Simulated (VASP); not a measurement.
Runs of VASP 6.6.1 on SiC. The structure is that of space group F-43m (No. 216), or close to it. The cells are those of the table. 

```tsv
task	cell	gap on the mesh (eV)	pressure (GPa)
relaxation of cell and atoms	relaxed to 18 GPa from a = 3.032 Å, angles 60.0°, 2 atoms	1.23	18.0
relaxation of cell and atoms	relaxed to 7 GPa from a = 3.061 Å, angles 60.0°, 2 atoms	1.26	7.0
single point	a = 2.940 Å, angles 60.0°, 2 atoms	(b)	35.3
single point	a = 2.992 Å, angles 60.0°, 2 atoms	(a)	18.3
relaxation of cell and atoms	relaxed from a = 3.061 Å, angles 60.0°, 2 atoms	1.29	0.0
single point	a = 3.061 Å, angles 60.0°, 2 atoms	1.29	0.3
```

Alike in all rows: level LDA; potentials or basis VASP PAW LDA potentials, release 64 (Si, C); no spin polarisation; k mesh 12 × 12 × 12; cutoff (eV) 600; smearing gaussian 0.01 eV.

Q: Fill in the values left out.

A: (a) 1.22; (b) 1.17.

Caveats: the cell is relaxed towards a set pressure, so the run minimises the enthalpy, not the energy (at least some runs); the cell stands under pressure (at least some runs).

A k mesh can miss the band edges.

Wall time of the runs with 2 atoms in the input: LDA single point (3 runs), 5.5 to 11 s each; LDA cell relaxation (3 runs), 19 to 26 s each. They ran on one MPI rank of Intel Xeon (Emerald Rapids) or Intel Xeon 8481C. Launch command: `mpirun -np 1 vasp_std > vasp.out`. Each time covers all that its run computed. The hosts were shared, so the times are rough.
